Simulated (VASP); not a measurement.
## GaAs: single point with PBE+D3(BJ)

The system is GaAs, a slab with vacuum.

```
Ga As
1.0
     4.02415    0.00000    0.00000
    -2.01208    3.48502    0.00000
     0.00000    0.00000   18.67521
Ga As
2 2
Direct
  0.33333 0.66667 0.27243
  0.66667 0.33333 0.54699
  0.66667 0.33333 0.24096
  0.33333 0.66667 0.51553
```

```
Program                : VASP 6.6.1
Task                   : single point
Functional             : PBE
Dispersion             : D3(BJ)
Potentials or basis    : VASP PAW PBE potentials, release 64 (Ga_d, As)
Cutoff                 : 400 eV
k mesh                 : 9 × 9 × 1
Occupations            : gaussian, width 0.05 eV
Spin                   : no spin polarisation
Dipole correction      : yes
Further INCAR settings : ALGO = Normal; EDIFF = 1e-06; NBANDS = 26; NELMDL = -8
```

```json
{
 "Largest force": "0.085 eV/Å",
 "Band gap on the k mesh": "0.38 eV (least direct gap 0.46 eV)",
 "Dispersion energy per atom": "-0.159 eV"
}
```

Forces in eV/Å, atoms in the order of the input:
```
Ga   0.000  0.000  0.085
Ga   0.000  0.000 -0.023
As   0.000  0.000  0.014
As   0.000  0.000 -0.076
```

Levels at points of the mesh, in eV from the valence-band top:
```csv
k point,band 14,band 15,band 16,band 17,band 18,band 19,band 20,band 21,band 22,band 23
"(0.00, 0.00, 0.00)",-2.46,-0.95,-0.95,-0.08,-0.08,0.38,1.23,2.50,3.82,4.20
```

Run time: 96 s on 1 thread of Intel Xeon 8481C, on a shared host, peak memory 0.33 GiB.

Caveat: semilocal functionals underestimate gaps, and a narrow one can read as zero.
